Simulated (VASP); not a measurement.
# Sr2SO (P4/mmm) in VASP: settings compared

Aim: see how the results for Sr2SO move with the level of theory and the settings. Levels: BLYP, RPBE, PBE. Tasks: single point.

Program: VASP 6.6.1. These are calculated values, not measurements. Logs are shortened: lines on timing, memory, paths and dates and some standing lists are left out, and cuts for length are marked.

**1. The cell of the first run**

It takes space group P4/mmm (No. 123, tetragonal). The conventional cell has a = 4.043 Å, b = 4.043 Å, c = 5.718 Å, α = 90.00°, β = 90.00°, γ = 90.00°. Within 3.8 Å of Sr (site symmetry 4/mmm) lie 2 S at 2.86 Å and 4 O at 2.86 Å. Within 3.8 Å of Sr (site symmetry 4/mmm) lie 2 O at 2.86 Å and 4 S at 2.86 Å. S (site symmetry 4/mmm) has 6 Sr at 2.86 Å within 3.8 Å. Within 3.8 Å of O (site symmetry 4/mmm) lie 6 Sr at 2.86 Å.

**2. Single point, BLYP**

The input, INCAR:

```
SYSTEM = Sr2SO
PREC = Accurate ; ENCUT = 520
EDIFF = 1E-6 ; ISMEAR = 0
SIGMA = 0.01 ; LREAL = .FALSE.
LASPH = .TRUE. ; NELM = 100
ALGO = Normal ; ISIF = 2
LWAVE = .FALSE. ; LCHARG = .TRUE.
GGA = B5 ; ALDAX = 1.0
AGGAX = 1.0 ; AGGAC = 1.0
ALDAC = 0.0 ; LELF = .TRUE.
LVHAR = .TRUE. ; NBANDS = 24
```

The input, KPOINTS:

```
regular mesh
0
G
  4 4 4
  0 0 0
```

The input, POSCAR:

```
Sr2SO
1.0
    4.0432370000      0.0000000000      0.0000000000
    0.0000000000      4.0432370000      0.0000000000
    0.0000000000      0.0000000000      5.7180000000
Sr S O
2 1 1
Direct
    0.0000000000      0.0000000000      0.0000000000
    0.5000000000      0.5000000000      0.5000000000
    0.0000000000      0.0000000000      0.5000000000
    0.5000000000      0.5000000000      0.0000000000
```

Potentials or basis: VASP PAW PBE potentials, release 64 (Sr_sv, S, O).

The run is started by

```
> cat potpaw_PBE.64/Sr_sv/POTCAR potpaw_PBE.64/S/POTCAR potpaw_PBE.64/O/POTCAR > POTCAR
> mpirun -np 1 vasp_std > vasp.out
```

OUTCAR:

```text
SYSTEM = Sr2SO
   PREC = Accurate
   ENCUT = 520
   EDIFF = 1E-6
   ISMEAR = 0
   LREAL = .FALSE.
   LASPH = .TRUE.
   NELM = 100
   ISIF = 2
   GGA = B5

 ion  position               nearest neighbor table
   1  0.000  0.000  0.000-   3 2.86   3 2.86   4 2.86   4 2.86   4 2.86   4 2.86   2 4.04   2 4.04
                             2 4.04   2 4.04   2 4.04   2 4.04   2 4.04   2 4.04
   2  0.500  0.500  0.500-   4 2.86   4 2.86   3 2.86   3 2.86   3 2.86   3 2.86   1 4.04   1 4.04
                             1 4.04   1 4.04   1 4.04   1 4.04   1 4.04   1 4.04
   3  0.000  0.000  0.500-   1 2.86   1 2.86   2 2.86   2 2.86   2 2.86   2 2.86
   4  0.500  0.500  0.000-   2 2.86   2 2.86   1 2.86   1 2.86   1 2.86   1 2.86

  LATTYP: Found a simple tetragonal cell.
 ALAT       =     4.0432370000
 C/A-ratio  =     1.4142134137

  Lattice vectors:

 A1 = (   4.0432370000,   0.0000000000,   0.0000000000)
 A2 = (   0.0000000000,   4.0432370000,   0.0000000000)
 A3 = (   0.0000000000,   0.0000000000,   5.7180000000)

Analysis of symmetry for initial positions (statically):
=====================================================================
 Subroutine PRICEL returns:
 Original cell was already a primitive cell.

 Routine SETGRP: Setting up the symmetry group for a
 simple tetragonal supercell.

 Subroutine GETGRP returns: Found 16 space group operations
 (whereof 16 operations were pure point group operations)
 out of a pool of 16 trial point group operations.

The static configuration has the point symmetry D_4h.

Analysis of symmetry for dynamics (positions and initial velocities):
=====================================================================
 Subroutine PRICEL returns:
 Original cell was already a primitive cell.

 Routine SETGRP: Setting up the symmetry group for a
 simple tetragonal supercell.

 Subroutine GETGRP returns: Found 16 space group operations
 (whereof 16 operations were pure point group operations)
 out of a pool of 16 trial point group operations.

The dynamic configuration has the point symmetry D_4h.

 Subroutine INISYM returns: Found 16 space group operations
 (whereof 16 operations are pure point group operations),
 and found     1 'primitive' translations

----------------------------------------------------------------------------------------

                                     Primitive cell

  volume of cell :      93.4765

  direct lattice vectors                    reciprocal lattice vectors
     4.043237000  0.000000000  0.000000000     0.247326585  0.000000000  0.000000000
     0.000000000  4.043237000  0.000000000     0.000000000  0.247326585  0.000000000
     0.000000000  0.000000000  5.718000000     0.000000000  0.000000000  0.174886324

  length of vectors
     4.043237000  4.043237000  5.718000000     0.247326585  0.247326585  0.174886324

  position of ions in fractional coordinates (direct lattice)
     0.000000000  0.000000000  0.000000000
     0.500000000  0.500000000  0.500000000
     0.000000000  0.000000000  0.500000000
     0.500000000  0.500000000  0.000000000

  ion indices of the primitive-cell ions
   primitive index   ion index
                 1           1
                 2           2
                 3           3
                 4           4

----------------------------------------------------------------------------------------

 KPOINTS: regular mesh

Automatic generation of k-mesh.
 Grid dimensions read from file:
 generate k-points for:    4    4    4

 Generating k-lattice:

  Cartesian coordinates                     Fractional coordinates (reciprocal lattice)
     0.061831646  0.000000000  0.000000000     0.250000000  0.000000000  0.000000000
     0.000000000  0.061831646  0.000000000     0.000000000  0.250000000  0.000000000
     0.000000000  0.000000000  0.043721581     0.000000000  0.000000000  0.250000000

  Length of vectors
     0.061831646  0.061831646  0.043721581

  Shift w.r.t. Gamma in fractional coordinates (k-lattice)
     0.000000000  0.000000000  0.000000000

 Subroutine IBZKPT returns following result:
 ===========================================

 Found     18 irreducible k-points:

 Following reciprocal coordinates:
            Coordinates               Weight
  0.000000  0.000000  0.000000      1.000000
  0.250000  0.000000  0.000000      4.000000
  0.500000  0.000000  0.000000      2.000000
  0.250000  0.250000  0.000000      4.000000
  0.500000  0.250000  0.000000      4.000000
  0.500000  0.500000  0.000000      1.000000
[... 10 lines left out ...]
  0.500000  0.250000  0.500000      4.000000
  0.500000  0.500000  0.500000      1.000000
   k-points           NKPTS =     18   k-points in BZ     NKDIM =     18   number of bands    NBANDS=     24
   number of dos      NEDOS =    301   number of ions     NIONS =      4
   total plane-waves  NPLWV =  43200
   dimension x,y,z NGX =    30 NGY =   30 NGZ =   48
   dimension x,y,z NGXF=    60 NGYF=   60 NGZF=   96
   ions per type =               2   1   1
   NGX,Y,Z   is equivalent  to a cutoff of  12.34, 12.34, 13.96 a.u.
   NGXF,Y,Z  is equivalent  to a cutoff of  24.67, 24.67, 27.91 a.u.
 SYSTEM =  Sr2SO
   PREC   = accura    normal or accurate (medium, high low for compatibility)
   ISTART =      0    job   : 0-new  1-cont  2-samecut
   ICHARG =      2    charge: 1-file 2-atom 10-const
   ISPIN  =      1    spin polarized calculation?
   LNONCOLLINEAR =      F non collinear calculations
   LSORBIT =      F    spin-orbit coupling
   LASPH  =      T    aspherical Exc in radial PAW
   ENCUT  =  520.0 eV  38.22 Ry    6.18 a.u.   7.52  7.52 10.63*2*pi/ulx,y,z
   NELM   =    100;   NELMIN=  2; NELMDL= -5     # of ELM steps
   EDIFF  = 0.1E-05   stopping-criterion for ELM
   LREAL  =      F    real-space projection
   EDIFFG = 0.1E-04   stopping-criterion for IOM
   NSW    =      0    number of steps for IOM
   IBRION =     -1    ionic relax: 0-MD 1-quasi-New 2-CG
   NFREE  =      0    steps in history (QN), initial steepest desc. (CG)
   ISIF   =      2    stress and relaxation
   ISYM   =      2    0-nonsym 1-usesym 2-fastsym
   POTIM  = 0.5000    time-step for ionic-motion
   TEBEG  =    0.0;   TEEND  =   0.0 temperature during run
   PSTRESS=    0.0 pullay stress
   NELECT =      32.0000    total number of electrons
   NUPDOWN=      -1.0000    fix difference up-down
   EMIN   =  10.00;   EMAX   =-10.00  energy-range for DOS
   EFERMI =   0.00;   METHOD = LEGACY
   ISMEAR =     0;   SIGMA  =   0.01  broadening in eV -4-tet -1-fermi 0-gaus
   EFERMI_NEDOS =   21; number of points for ismear=-14 and -15
   IALGO  =     38    algorithm
   IMIX   =      4    mixing-type and parameters
     AMIX     =   0.40;   BMIX     =  1.00
     AMIX_MAG =   1.60;   BMIX_MAG =  1.00
  volume/ion in A,a.u.               =      23.37       157.70
  Fermi-wavevector in a.u.,A,eV,Ry     =   1.145225  2.164161 17.844574  1.311539
  Thomas-Fermi vector in A             =   2.281914
   LORBIT       =      0    0 simple, 1 ext, 2 COOP (PROOUT), +10 PAW based schemes
   GGA     = B5    functional components
   LHFCALC =     F    Hartree Fock is set to
   AEXX    =    0.0000 exact exchange contribution
   IVDW    =     0    specifies the selected vdW correction
   LEPSILON=     F    determine dielectric tensor
   LRPA    =     F    only Hartree local field effects (RPA)
 non-spin polarized calculation
 Gauss-broadening in eV      SIGMA  =   0.01
  energy-cutoff  :      520.00
  volume of cell :       93.48
 maximum number of plane-waves:      2566
   NGX = 15   NGY = 15   NGZ = 21

 number of electron      31.9999994 magnetization

 Free energy of the ion-electron system (eV)
  ---------------------------------------------------
  ext. energy  EPLUGINS =         0.00000000
  ---------------------------------------------------
  free energy    TOTEN  =       -19.75773116 eV

  energy without entropy =      -19.75773116  energy(sigma->0) =      -19.75773116

 E-fermi :   2.3245     XC(G=0):  -8.6491

 val. band max:        2.1884535981   @ k =   0.0000   0.0000   0.0000
 cond. band min:       4.5288051150   @ k =   0.0000   0.0000   0.0000
 fundamental gap:      2.3403515169
 Fermi energy:         2.3245135498

 k-point     1 :       0.0000    0.0000    0.0000
  band No.  band energies     occupation
      1     -31.3901      2.00000
      2     -31.3143      2.00000
      3     -13.7196      2.00000
      4     -13.4718      2.00000
      5     -13.4718      2.00000
      6     -13.2938      2.00000
[... 16 lines left out ...]
     23       7.6780      0.00000
     24       9.1461      0.00000

 k-point     2 :       0.2500    0.0000    0.0000
  band No.  band energies     occupation
      1     -31.3811      2.00000
      2     -31.3113      2.00000
      3     -13.6871      2.00000
      4     -13.6680      2.00000
      5     -13.5953      2.00000
      6     -13.4342      2.00000
[... 16 lines left out ...]
     23       9.0305      0.00000
     24       9.2007      0.00000

 k-point     3 :       0.5000    0.0000    0.0000
  band No.  band energies     occupation
      1     -31.3717      2.00000
      2     -31.3086      2.00000
      3     -13.8679      2.00000
      4     -13.8279      2.00000
      5     -13.6022      2.00000
      6     -13.3877      2.00000
[... 16 lines left out ...]
     23       8.7949      0.00000
     24       9.2053      0.00000
[... 352 lines left out ...]
 k-point    17 :       0.5000    0.2500    0.5000
  band No.  band energies     occupation
      1     -31.3664      2.00000
      2     -31.3023      2.00000
      3     -13.9431      2.00000
      4     -13.8445      2.00000
      5     -13.5201      2.00000
      6     -13.4806      2.00000
[... 16 lines left out ...]
     23       9.7406      0.00000
     24      10.1334      0.00000

 k-point    18 :       0.5000    0.5000    0.5000
  band No.  band energies     occupation
      1     -31.3615      2.00000
      2     -31.2962      2.00000
      3     -13.6770      2.00000
      4     -13.6477      2.00000
      5     -13.6477      2.00000
      6     -13.5312      2.00000
[... 16 lines left out ...]
     23       9.7168      0.00000
     24      10.5699      0.00000

------------------------ aborting loop because EDIFF is reached ----------------------------------------

  FORCE on cell =-STRESS in cart. coord.  units (eV):
  Direction    XX          YY          ZZ          XY          YZ          ZX
  --------------------------------------------------------------------------------------
  -------------------------------------------------------------------------------------
  Total        1.2454321      1.2454321      1.2538362      0.0000000      0.0000000      0.0000000
  in kB       21.3465687     21.3465687     21.4906147      0.0000000      0.0000000      0.0000000
  external PRESSURE =      21.3945840 kB  Pullay stress =       0.0000000 kB

 VOLUME and BASIS-vectors are now :
 -----------------------------------------------------------------------------
  energy-cutoff  :      520.00
  volume of cell :       93.48
      direct lattice vectors                 reciprocal lattice vectors
     4.043237000  0.000000000  0.000000000     0.247326585  0.000000000  0.000000000
     0.000000000  4.043237000  0.000000000     0.000000000  0.247326585  0.000000000
     0.000000000  0.000000000  5.718000000     0.000000000  0.000000000  0.174886324

 POSITION                                       TOTAL-FORCE (eV/Angst)
 -----------------------------------------------------------------------------------
      0.00000      0.00000      0.00000         0.000000      0.000000      0.000000
      2.02162      2.02162      2.85900         0.000000      0.000000      0.000000
      0.00000      0.00000      2.85900         0.000000      0.000000      0.000000
      2.02162      2.02162      0.00000         0.000000      0.000000      0.000000
 -----------------------------------------------------------------------------------
    total drift:                                0.000000      0.000000     -0.000000

  FREE ENERGIE OF THE ION-ELECTRON SYSTEM (eV)
  ---------------------------------------------------
  free  energy   TOTEN  =       -19.7577311555 eV

  energy  without entropy=      -19.7577311555  energy(sigma->0) =      -19.75773116
```

Run time: 34 s. Hardware: 1 thread of Intel Xeon 6975P-C (Granite Rapids), shared host; peak memory 0.21 GiB.

What came out:

```yaml
Free_energy: -19.7577 eV
Pressure: 2.1 GPa
Band_gap_on_the_k_mesh: 2.34 eV
```

Levels at points of the mesh, in eV from the valence-band top:
```tsv
k point	band 14	band 15	band 16	band 17	band 18	band 19
(0.00, 0.00, 0.00)	-0.04	0.00	0.00	2.34	3.10	4.61
(0.50, 0.00, 0.00)	-1.17	-0.56	-0.41	4.44	5.49	5.80
(0.50, 0.50, 0.00)	-0.26	-0.26	-0.13	2.52	2.52	5.52
(0.00, 0.00, 0.50)	-0.74	-0.10	-0.10	2.69	4.16	4.35
(0.50, 0.00, 0.50)	-0.97	-0.76	-0.62	5.51	5.62	6.02
(0.50, 0.50, 0.50)	-0.70	-0.52	-0.52	4.27	4.27	5.65
```

Caveat: the PAW data sets were made with another functional, which shifts forces and pressure a little. A k mesh can miss the band edges.

**3. Single point, RPBE**

The input, INCAR:

```
SYSTEM = Sr2SO
PREC     = Accurate       ! precision mode
ENCUT    = 520            ! plane-wave cutoff, eV
EDIFF    = 1E-6           ! SCF threshold, eV
ISMEAR   = 0              ! smearing method
SIGMA    = 0.01           ! smearing width, eV
LREAL    = .FALSE.        ! projectors in reciprocal space
LASPH    = .TRUE.         ! aspherical terms in the spheres
NELM     = 100            ! most SCF steps
ALGO     = Normal         ! electronic algorithm
ISIF     = 2              ! what is computed and relaxed
LWAVE    = .FALSE.        ! write WAVECAR
LCHARG   = .TRUE.         ! write CHGCAR
GGA      = RP             ! functional
LELF     = .TRUE.         ! ELF
LVHAR    = .TRUE.       
NBANDS   = 24             ! bands
```

The input, KPOINTS:

```
Automatic mesh
0
G
  4 4 4
  0 0 0
```

POSCAR is that of step 2.

Potentials or basis: VASP PAW PBE potentials, release 64 (Sr_sv, S, O).

The run is started by

```
> cat potpaw_PBE.64/Sr_sv/POTCAR potpaw_PBE.64/S/POTCAR potpaw_PBE.64/O/POTCAR > POTCAR
> mpirun -np 1 vasp_std > vasp.out
```

Wall time 22 s (1 thread of Intel Xeon 6975P-C (Granite Rapids), shared host); peak memory 0.21 GiB.

Results (log left out):

* Free energy: -20.0506 eV
* Pressure: 2.2 GPa
* Band gap on the k mesh: 2.24 eV

Levels at points of the mesh, in eV from the valence-band top:
| k point | band 13 | band 14 | band 15 | band 16 | band 17 | band 18 | band 19 | band 20 |
| --- | --- | --- | --- | --- | --- | --- | --- | --- |
| (0.00, 0.00, 0.00) | -0.79 | -0.05 | 0.00 | 0.00 | 2.24 | 3.04 | 4.62 | 4.62 |
| (0.50, 0.00, 0.00) | -1.45 | -1.16 | -0.54 | -0.42 | 4.37 | 5.42 | 5.75 | 5.86 |
| (0.50, 0.50, 0.00) | -0.98 | -0.27 | -0.27 | -0.13 | 2.45 | 2.45 | 5.55 | 6.29 |
| (0.00, 0.00, 0.50) | -0.88 | -0.88 | -0.10 | -0.10 | 2.59 | 4.16 | 4.33 | 5.27 |
| (0.50, 0.00, 0.50) | -1.92 | -0.97 | -0.75 | -0.60 | 5.31 | 5.60 | 6.01 | 6.29 |
| (0.50, 0.50, 0.50) | -1.68 | -0.68 | -0.54 | -0.54 | 4.20 | 4.20 | 5.63 | 5.63 |

Caveat: the PAW data sets were made with another functional, which shifts forces and pressure a little. A k mesh can miss the band edges.

**4. Single point, PBE**

The input, INCAR:

```
SYSTEM = Sr2SO
ALGO = Normal
EDIFF = 1E-6
ENCUT = 520
GGA = PE
ISIF = 2
ISMEAR = 0
LASPH = .True.
LCHARG = .False.
LREAL = .False.
LWAVE = .False.
NBANDS = 24
NELM = 80
PREC = Accurate
SIGMA = 0.01
```

The input, KPOINTS:

```
k-points
0
Gamma
  4 4 4
  0 0 0
```

POSCAR is that of step 3.

The run is started by

```
> cat potpaw_PBE.64/Sr_sv/POTCAR potpaw_PBE.64/S/POTCAR potpaw_PBE.64/O/POTCAR > POTCAR
> mpirun -np 1 vasp_std > vasp.out
```

Wall time 21 s (1 thread of Intel Xeon 6975P-C (Granite Rapids), shared host); peak memory 0.21 GiB.

It converged, with:

```yaml
Free_energy: -21.2181 eV
Pressure: 0.0 GPa
Band_gap_on_the_k_mesh: 2.19 eV
```

Levels at points of the mesh, in eV from the valence-band top:
```csv
k point,band 13,band 14,band 15,band 16,band 17,band 18,band 19,band 20
"(0.00, 0.00, 0.00)",-0.71,-0.04,0.00,0.00,2.19,2.90,4.59,4.59
"(0.50, 0.00, 0.00)",-1.38,-1.19,-0.55,-0.43,4.32,5.34,5.67,5.81
"(0.50, 0.50, 0.00)",-0.90,-0.27,-0.27,-0.14,2.38,2.38,5.48,6.34
"(0.00, 0.00, 0.50)",-0.80,-0.80,-0.10,-0.10,2.55,4.07,4.21,5.17
"(0.50, 0.00, 0.50)",-1.85,-0.98,-0.76,-0.61,5.22,5.54,5.97,6.21
"(0.50, 0.50, 0.50)",-1.61,-0.70,-0.55,-0.55,4.15,4.15,5.58,5.58
```

A k mesh can miss the band edges.

**5. The runs side by side**

```tsv
level	gap on the mesh (eV)	pressure (GPa)
BLYP	2.34	2.1
RPBE	2.24	2.2
PBE	2.19	0.0
```

Alike in all rows: task single point; potentials or basis VASP PAW PBE potentials, release 64 (Sr_sv, S, O); no spin polarisation; cell as given; k mesh 4 × 4 × 4; cutoff (eV) 520; smearing gaussian 0.01 eV.

On the cell as given the gap runs from 2.19 eV (PBE) to 2.34 eV (BLYP). The pressure there spans 0.0 GPa (PBE) to 2.2 GPa (RPBE); a positive pressure means that this level wants a larger cell, a negative one a smaller.

Caveats: the PAW data sets were made with another functional, which shifts forces and pressure a little (at least some runs).

Total energies depend on the potentials used, so only differences within one code and one set of settings carry meaning.
